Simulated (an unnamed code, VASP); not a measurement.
# Si in VASP and in the unnamed code

The input INCAR:

```
SYSTEM = Si
PREC     = Accurate       ! precision mode
ENCUT    = 520            ! plane-wave cutoff, eV
EDIFF    = 1E-7           ! SCF threshold, eV
ISMEAR   = 0              ! smearing method
SIGMA    = 0.05           ! smearing width, eV
LREAL    = .FALSE.        ! projectors in reciprocal space
LASPH    = .TRUE.         ! aspherical terms in the spheres
NELM     = 100            ! most SCF steps
ALGO     = Normal         ! electronic algorithm
ISIF     = 2              ! what is computed and relaxed
LWAVE    = .FALSE.        ! write WAVECAR
LCHARG   = .FALSE.        ! write CHGCAR
NBANDS   = 16             ! bands
```

The input KPOINTS:

```
Automatic mesh
0
G
  10 10 6
  0 0 0
```

The input POSCAR:

```
Si
1.0
    0.0000000000     -2.7007989451     -2.7007989451
    0.0000000000      2.7007989451     -2.7007989451
    5.7797097425      0.0000000000      0.0000000000
Si
4
Direct
    0.5000000000      0.5000000000     -0.0183279100
    0.0000000000      0.0000000000      0.5183279100
    0.0000000000      0.5000000000      0.2500000000
    0.5000000000      0.0000000000      0.7500000000
```

Input for the unnamed code:

```yaml
crystal:
  lattice:
    - [0.0, -2.7007989451, -2.7007989451]
    - [0.0, 2.7007989451, -2.7007989451]
    - [5.7797097425, 0.0, 0.0]
  atoms:
    - { symbol: Si, position: [0.5, 0.5, -0.01832791] }
    - { symbol: Si, position: [0.0, 0.0, 0.51832791] }
    - { symbol: Si, position: [0.0, 0.5, 0.25] }
    - { symbol: Si, position: [0.5, 0.0, 0.75] }
basis:
  ecutwfc: 420
kpoints:
  mp_grid: { grid: [10, 10, 6] }
hamiltonian:
  xc: lda
  pseudopotentials: { kind: paw, paw: { folder: soft_1 } }
scf:
  occupations: { method: gaussian, width: 0.05 }
output:
  forces: true
  stress: true
  eigenvalues: true
```

Change from the starting cell: mode 6 frozen in at -0.099 Å, normal strain along x +0.0700.

Alike in both runs: task single point; functional LDA; k mesh 10 × 10 × 6; occupations gaussian, width 0.05 eV; no spin polarisation.

|  | VASP | unnamed code |
| --- | --- | --- |
| version | VASP 6.6.1 | unnamed code |
| potentials or method | VASP PAW LDA potentials, release 64 (Si), cutoff 520 eV | scalar-relativistic, plane waves, PAW |
| valence electrons in the cell | 16 | 16 |

|  | VASP | unnamed code | unnamed code less VASP |
| --- | --- | --- | --- |
| gap on the k mesh at the Fermi level (eV) | none | none | - |
| pressure (GPa) | -5.2 | -5.2 | -0.04 |
| traceless stress, the component that is largest in VASP (GPa) | -5.11 | -5.11 | +0.001 |
| rms of the force components (eV/Å) | 0.646 | 0.646 | -0.0003 |

LDA's correlation is that of Perdew and Zunger in VASP and of Perdew and Wang (1992) in the unnamed code. Atom by atom the forces differ by 0.000 eV/Å (rms over components). A gap of «none» marks a metal or a gap that the smearing closes.

Run times:

|  | VASP | unnamed code |
| --- | --- | --- |
| wall time | not given | 17 s |
| run on | 1 core | 1 thread |
| processor | AMD EPYC 9R45 (Zen 5) | Arm Neoverse N1 |
| launch command | `mpirun -np 1 vasp_std > vasp.out` | `dft run input.yaml --threads 1 --pin off --max-ram 2048MiB --backend cpu --events-out ev --progress --plain --runs-dir out` |

Each time is that of a single run on a shared host, so it is rough. A run may also have computed things that aren't shown. The unnamed code was a development build.
